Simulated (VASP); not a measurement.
# Li3ZrO (P4/mmm) in VASP: relaxation of cell and atoms with PBE

Aim: the relaxation of cell and atoms of Li3ZrO with PBE.

Program: VASP 6.6.1. These are calculated values, not measurements. Logs are shortened: lines on timing, memory, paths and dates and some standing lists are left out, and cuts for length are marked.

## Step 1: The cell of the first run

It takes space group P4/mmm (No. 123, tetragonal). Conventional cell: a = 3.011 Å, b = 3.011 Å, c = 6.574 Å, α = 90.00°, β = 90.00°, γ = 90.00°. Li (site symmetry 4mm) has 9 Li at 2.18 to 3.01 Å and 1 Zr at 2.20 Å and 4 O at 3.06 Å within 3.1 Å. Li (site symmetry 4/mmm) has 12 Li at 2.39 to 3.01 Å and 2 O at 3.29 Å within 3.3 Å. Within 2.8 Å of Zr (site symmetry 4/mmm) lie 4 O at 2.13 Å and 2 Li at 2.20 Å. Within 2.8 Å of O (site symmetry 4/mmm) lie 4 Zr at 2.13 Å.

The cell was generated, and may not be a known phase.

## Step 2: Relaxation of cell and atoms, PBE

INCAR

```
ALGO = Normal
EDIFF = 1E-7
EDIFFG = -0.08
ENCUT = 750
GGA = PE
GGA_COMPAT = F
IBRION = 2
ISIF = 3
ISMEAR = 0
LASPH = T
LCHARG = F
LREAL = F
LWAVE = F
NELM = 120
NELMIN = 4
NSW = 36
PREC = Accurate
SIGMA = 0.2
```

KPOINTS

```
k-points
0
Gamma
  5 5 3
```

POSCAR

```
Li3ZrO
1.0
    3.0113249500      0.0000000000      0.0000000000
    0.0000000000      3.0113249500      0.0000000000
    0.0000000000      0.0000000000      6.5741002300
Li Zr O
3 1 1
Direct
    0.0000000000      0.0000000000      0.3342831400
    0.0000000000      0.0000000000      0.6657168600
    0.5000000000      0.5000000000      0.5000000000
    0.0000000000      0.0000000000      0.0000000000
    0.5000000000      0.5000000000      0.0000000000
```

Potentials or basis: VASP PAW PBE potentials, release 64 (Li_sv, Zr_sv, O).

On the command line:

```sh
$ cat potpaw_PBE.64/Li_sv/POTCAR potpaw_PBE.64/Zr_sv/POTCAR potpaw_PBE.64/O/POTCAR > POTCAR
$ mpirun -np 1 vasp_std > vasp.out
```

OUTCAR:

```text
EDIFF = 1E-7
   EDIFFG = -0.08
   ENCUT = 750
   GGA = PE
   IBRION = 2
   ISIF = 3
   ISMEAR = 0
   LASPH = T
   LREAL = F
   NELM = 120
   NELMIN = 4
   NSW = 36
   PREC = Accurate

 ion  position               nearest neighbor table
   1  0.000  0.000  0.334-   2 2.18   4 2.20   3 2.39   3 2.39   3 2.39   3 2.39
   2  0.000  0.000  0.666-   1 2.18   4 2.20   3 2.39   3 2.39   3 2.39   3 2.39
   3  0.500  0.500  0.500-   1 2.39   2 2.39   1 2.39   2 2.39   1 2.39   2 2.39   1 2.39   2 2.39

   4  0.000  0.000  0.000-   5 2.13   5 2.13   5 2.13   5 2.13   1 2.20   2 2.20
   5  0.500  0.500  0.000-   4 2.13   4 2.13   4 2.13   4 2.13

  LATTYP: Found a simple tetragonal cell.
 ALAT       =     3.0113249500
 C/A-ratio  =     2.1831254810

  Lattice vectors:

 A1 = (   3.0113249500,   0.0000000000,   0.0000000000)
 A2 = (   0.0000000000,   3.0113249500,   0.0000000000)
 A3 = (   0.0000000000,   0.0000000000,   6.5741002300)

Analysis of symmetry for initial positions (statically):
=====================================================================
 Subroutine PRICEL returns:
 Original cell was already a primitive cell.

 Routine SETGRP: Setting up the symmetry group for a
 simple tetragonal supercell.

 Subroutine GETGRP returns: Found 16 space group operations
 (whereof 16 operations were pure point group operations)
 out of a pool of 16 trial point group operations.

The static configuration has the point symmetry D_4h.

Analysis of symmetry for dynamics (positions and initial velocities):
=====================================================================
 Subroutine PRICEL returns:
 Original cell was already a primitive cell.

 Routine SETGRP: Setting up the symmetry group for a
 simple tetragonal supercell.

 Subroutine GETGRP returns: Found 16 space group operations
 (whereof 16 operations were pure point group operations)
 out of a pool of 16 trial point group operations.

The dynamic configuration has the point symmetry D_4h.

 Subroutine INISYM returns: Found 16 space group operations
 (whereof 16 operations are pure point group operations),
 and found     1 'primitive' translations

----------------------------------------------------------------------------------------

                                     Primitive cell

  volume of cell :      59.6145

  direct lattice vectors                    reciprocal lattice vectors
     3.011324950  0.000000000  0.000000000     0.332079738  0.000000000  0.000000000
     0.000000000  3.011324950  0.000000000     0.000000000  0.332079738  0.000000000
     0.000000000  0.000000000  6.574100230     0.000000000  0.000000000  0.152112071
[... 63 lines left out ...]
   dimension x,y,z NGXF=    56 NGYF=   56 NGZF=  120
   ions per type =               3   1   1
   NGX,Y,Z   is equivalent  to a cutoff of  15.46, 15.46, 15.17 a.u.
   NGXF,Y,Z  is equivalent  to a cutoff of  30.92, 30.92, 30.35 a.u.
 SYSTEM =  unknown system
   PREC   = accura    normal or accurate (medium, high low for compatibility)
   ISTART =      0    job   : 0-new  1-cont  2-samecut
   ICHARG =      2    charge: 1-file 2-atom 10-const
   ISPIN  =      1    spin polarized calculation?
   LNONCOLLINEAR =      F non collinear calculations
   LSORBIT =      F    spin-orbit coupling
   LASPH  =      T    aspherical Exc in radial PAW
   ENCUT  =  750.0 eV  55.12 Ry    7.42 a.u.   6.72  6.72 14.68*2*pi/ulx,y,z
   NELM   =    120;   NELMIN=  4; NELMDL= -5     # of ELM steps
   EDIFF  = 0.1E-06   stopping-criterion for ELM
   LREAL  =      F    real-space projection
   EDIFFG = -.8E-01   stopping-criterion for IOM
   NSW    =     36    number of steps for IOM
   IBRION =      2    ionic relax: 0-MD 1-quasi-New 2-CG
   NFREE  =      1    steps in history (QN), initial steepest desc. (CG)
   ISIF   =      3    stress and relaxation
   ISYM   =      2    0-nonsym 1-usesym 2-fastsym
   POTIM  = 0.5000    time-step for ionic-motion
   TEBEG  =    0.0;   TEEND  =   0.0 temperature during run
   PSTRESS=    0.0 pullay stress
   NELECT =      27.0000    total number of electrons
   NUPDOWN=      -1.0000    fix difference up-down
   EMIN   =  10.00;   EMAX   =-10.00  energy-range for DOS
   EFERMI =   0.00;   METHOD = LEGACY
   ISMEAR =     0;   SIGMA  =   0.20  broadening in eV -4-tet -1-fermi 0-gaus
   EFERMI_NEDOS =   21; number of points for ismear=-14 and -15
   IALGO  =     38    algorithm
   IMIX   =      4    mixing-type and parameters
     AMIX     =   0.40;   BMIX     =  1.00
     AMIX_MAG =   1.60;   BMIX_MAG =  1.00
  volume/ion in A,a.u.               =      11.92        80.46
  Fermi-wavevector in a.u.,A,eV,Ry     =   1.257223  2.375806 21.505492  1.580609
  Thomas-Fermi vector in A             =   2.390892
   LORBIT       =      0    0 simple, 1 ext, 2 COOP (PROOUT), +10 PAW based schemes
   GGA     = PE    functional components
   LHFCALC =     F    Hartree Fock is set to
   AEXX    =    0.0000 exact exchange contribution
   IVDW    =     0    specifies the selected vdW correction
   LEPSILON=     F    determine dielectric tensor
   LRPA    =     F    only Hartree local field effects (RPA)
 conjugate gradient relaxation of ions
 non-spin polarized calculation
 Gauss-broadening in eV      SIGMA  =   0.20
  energy-cutoff  :      750.00
  volume of cell :       59.61
 maximum number of plane-waves:      2808
 NGX is ok and might be reduce to    28

--------------------------------------- Ionic step        1  -------------------------------------------

 number of electron      27.0000008 magnetization

 Free energy of the ion-electron system (eV)
  ---------------------------------------------------
  ext. energy  EPLUGINS =         0.00000000
  ---------------------------------------------------
  free energy    TOTEN  =       -19.78728775 eV

  energy without entropy =      -19.73484486  energy(sigma->0) =      -19.76106630

 E-fermi :   6.2974     XC(G=0): -10.0394

 val. band max:        6.2947172495   @ k =   0.4000   0.0000   0.0000
 cond. band min:       6.3319320646   @ k =   0.4000   0.0000   0.3333
 fundamental gap:      0.0372148151
 Fermi energy:         6.2973662718
[... 348 lines left out ...]
  FREE ENERGIE OF THE ION-ELECTRON SYSTEM (eV)
  ---------------------------------------------------
  free  energy   TOTEN  =       -21.8547538678 eV

  energy  without entropy=      -21.7805953854  energy(sigma->0) =      -21.81767463

[... ionic steps 4 to 12 ...]

--------------------------------------- Ionic step       13  -------------------------------------------

 number of electron      27.0000002 magnetization

 E-fermi :   3.5331     XC(G=0):  -8.4532
[... 320 lines left out ...]
--------------------------------------- Ionic step       15  -------------------------------------------

 number of electron      26.9999961 magnetization

 Free energy of the ion-electron system (eV)
  ---------------------------------------------------
  ext. energy  EPLUGINS =         0.00000000
  ---------------------------------------------------
  free energy    TOTEN  =       -22.79545435 eV

  energy without entropy =      -22.75506747  energy(sigma->0) =      -22.77526091

 E-fermi :   3.3957     XC(G=0):  -8.3754

 val. band max:        3.2773360453   @ k =   0.4000   0.0000   0.0000
 cond. band min:       3.5015796137   @ k =   0.4000   0.4000   0.0000
 fundamental gap:      0.2242435684
 Fermi energy:         3.3956997917
[... 270 lines left out ...]
  FREE ENERGIE OF THE ION-ELECTRON SYSTEM (eV)
  ---------------------------------------------------
  free  energy   TOTEN  =       -22.7954543532 eV

  energy  without entropy=      -22.7550674664  energy(sigma->0) =      -22.77526091

 reached required accuracy - stopping structural energy minimisation
```

OSZICAR:

```text
N       E                     dE             d eps       ncg     rms          rms(c)
DAV:   1     0.271142599517E+03    0.27114E+03   -0.16931E+04   408   0.217E+03
DAV:   2     0.386039410420E+01   -0.26728E+03   -0.26332E+03   495   0.491E+02
DAV:   3    -0.214511119019E+02   -0.25312E+02   -0.25094E+02   771   0.111E+02
[... 192 lines left out ...]
DAV:   5    -0.227952786955E+02   -0.22282E-03   -0.13010E-03   652   0.210E-01    0.112E-01
DAV:   6    -0.227954200713E+02   -0.14138E-03   -0.34168E-04   637   0.994E-02    0.594E-02
DAV:   7    -0.227954527235E+02   -0.32652E-04   -0.17515E-04   615   0.654E-02    0.914E-03
DAV:   8    -0.227954543751E+02   -0.16516E-05   -0.14989E-05   725   0.238E-02    0.529E-03
DAV:   9    -0.227954543532E+02    0.21922E-07   -0.84289E-07   511   0.742E-03
  15 F= -.22795454E+02 E0= -.22775261E+02  d E =-.113630E-01
```

CONTCAR:

```text
Li3ZrO
   1.00000000000000
     3.0720833684930153    0.0000000000000000   -0.0000000000000000
    -0.0000000000000000    3.0720833684930153    0.0000000000000000
    -0.0000000000000000   -0.0000000000000000    9.6821882747761379
  Li              Zr              O
     3     1     1
Direct
     0.0000000000000000    0.0000000000000000    0.3071212742117297
     0.0000000000000000    0.0000000000000000    0.6928787257882703
     0.5000000000000000    0.5000000000000000    0.5000000000000000
     0.0000000000000000    0.0000000000000000    0.0000000000000000
     0.5000000000000000    0.5000000000000000    0.0000000000000000

  0.00000000E+00  0.00000000E+00  0.00000000E+00
  0.00000000E+00  0.00000000E+00  0.00000000E+00
  0.00000000E+00  0.00000000E+00  0.00000000E+00
  0.00000000E+00  0.00000000E+00  0.00000000E+00
  0.00000000E+00  0.00000000E+00  0.00000000E+00
```

Wall time 7.6 min (1 thread of Intel Xeon 8481C, shared host); peak memory 0.22 GiB.

Results:

```yaml
Free_energy: -22.7955 eV
Relaxed_volume: 18.28 Å³/atom
Relaxed_cell: a = 3.072 Å, b = 3.072 Å, c = 9.682 Å, α = 90.00°, β = 90.00°, γ = 90.00°
Space_group_after_relaxing_to_0.1_Å: P4/mmm (No. 123)
Energy_gained_by_relaxing: 601.6 meV/atom
Ionic_steps: 15
Pressure_after_relaxing: -0.2 GPa
Largest_force_after_relaxing: 0.016 eV/Å
Band_gap_on_the_k_mesh: zero (an odd number of electrons rules out a gap without spin polarisation)
```

Forces on the atoms (eV/Å):
```
Li   0.000  0.000 -0.016
Li   0.000  0.000  0.016
Li   0.000  0.000  0.000
Zr   0.000  0.000  0.000
O    0.000  0.000  0.000
```

Stress tensor (GPa, compression positive):
```
-0.40  0.00  0.00
 0.00 -0.40  0.00
 0.00  0.00  0.20
```

Step by step:
```
step  energy change (eV)  largest force (eV/Å)  pressure (GPa)  volume (Å³)
   1              0.0000                1.3717           26.95        59.61
   2             -1.9685                0.2282            1.40        78.45
   3             -2.0675                0.4200           -1.91        83.82
   4             -1.9429                0.6464           -6.42        95.23
   5             -2.0699                0.5150           -3.51        87.13
   6             -2.6103                0.6859           -0.67        86.85
   7             -2.7110                0.7784            2.37        86.22
   8             -2.8002                0.6117           -0.09        90.21
   9             -2.8174                0.5593           -1.39        92.53
  10             -2.8837                0.4990           -0.52        91.23
  11             -2.9701                0.1318            2.74        87.40
  12             -2.9925                0.0088            1.69        88.55
  13             -2.9968                0.0686            1.02        89.35
  14             -3.0042                0.0324            0.52        90.17
  15             -3.0082                0.0161           -0.20        91.38
```

Final structure:
```
Li Zr O
1.0
     3.07208    0.00000    0.00000
     0.00000    3.07208    0.00000
     0.00000    0.00000    9.68219
Li Zr O
3 1 1
Direct
  0.00000 0.00000 0.30712
  0.00000 0.00000 0.69288
  0.50000 0.50000 0.50000
  0.00000 0.00000 0.00000
  0.50000 0.50000 0.00000
```

Caveat: the k points lie up to 0.41 Å⁻¹ apart in the final cell, too coarse for converged energies and pressures of a metal; the volume moved by over 15 % at a fixed basis, so the end points are rough.

The gap in the log of VASP goes by the Fermi energy; the results here count the filled bands.